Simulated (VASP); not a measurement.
Wanted: the native input for a VASP 6.6.1 run.

* Task: single point
* Functional: PBEsol
* Dispersion: D4
* Potentials or basis: VASP PAW PBE potentials, release 64 (Au)
* Cutoff: 500 eV
* k mesh: 18 × 18 × 18
* Occupations: gaussian, width 0.1 eV
* Spin: no spin polarisation
* Dipole correction: no
* Further INCAR settings: ALGO = Normal; EDIFF = 1e-06; NBANDS = 12

The structure of Au lies in POSCAR:

```
Au
1.0
    0.0000000000      2.0286924485      2.0286924485
    2.0286924485      0.0000000000      2.0286924485
    2.0286924485      2.0286924485      0.0000000000
Au
1
Direct
    0.0000000000      0.0000000000      0.0000000000
```

The input as run:

INCAR

```
PREC = Accurate ; ENCUT = 500
EDIFF = 1E-6 ; ISMEAR = 0
SIGMA = 0.1 ; LREAL = False
LASPH = True ; NELM = 120
ALGO = Normal ; ISIF = 2
LWAVE = False ; LCHARG = False
GGA = PS ; IVDW = 13
NBANDS = 12 ; GGA_COMPAT = False
```

KPOINTS

```
regular mesh
0
Gamma
  18 18 18
```

Potentials or basis: VASP PAW PBE potentials, release 64 (Au).

Launch:

```sh
$ cat potpaw_PBE.64/Au/POTCAR > POTCAR
$ mpirun -np 1 vasp_std > vasp.out
```

It gave:

```
Pressure                   : -0.3 GPa
Band gap on the k mesh     : zero (an odd number of electrons rules out a gap without spin polarisation)
Dispersion energy per atom : -0.404 eV
```

Caveat: the PAW data sets were made with another functional, which shifts forces and pressure a little; spin-orbit coupling is left out, which moves the levels of the heavy elements.

Run time: 22 s on 1 thread of Intel(R) Xeon(R) Processor (Emerald Rapids), with other jobs on the host, peak memory 0.17 GiB.
